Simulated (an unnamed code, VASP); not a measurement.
# BP: VASP beside the unnamed code

```xyz
8
Lattice="3.1962 0.0000 0.0000 -1.5981 2.7680 0.0000 0.0000 0.0000 33.8291" Properties=species:S:1:pos:R:3 pbc="T T T"
P     0.0000    0.0000    7.6974
P     0.0000    1.8454   10.2343
P     1.5981    0.9227   12.8487
P     0.0000    0.0000   15.4885
B     0.0000    1.8454    8.2269
B     1.5981    0.9227   10.8651
B     0.0000    0.0000   13.4736
B     0.0000    1.8454   16.0200
```

Alike in both runs: task single point; functional PBEsol; k mesh 12 × 12 × 1; occupations gaussian, width 0.1 eV; no spin polarisation.

```csv
,VASP,unnamed code
version,VASP 6.6.1,unnamed code
potentials or method,"VASP PAW PBE potentials, release 64 (P, B)","scalar-relativistic, plane waves, PAW"
plane-wave cutoff (eV),420,420
valence electrons in the cell,32,32
```

```csv
,VASP,unnamed code,unnamed code less VASP
gap on the k mesh at the Fermi level (eV),none,none,-
rms of the force components (eV/Å),0.348,0.348,+0.0004
```

VASP's potentials were made for PBE, not for PBEsol. A gap of «none» marks a metal or a gap that the smearing closes. The unnamed code's warnings: xc potential rough in thin density.

Run times:

- unnamed code: 4.8 s of wall time on 4 threads of an Intel Xeon Platinum 8259CL (Skylake/Cascade Lake), started by `dft run input.yaml --threads 4 --pin off --max-ram 10240MiB --backend cpu --events-out ev --progress --plain --runs-dir out`.

Each run was timed once on a host shared with other jobs, which can slow it. A run may also have computed things that aren't shown. The unnamed code was a development build.
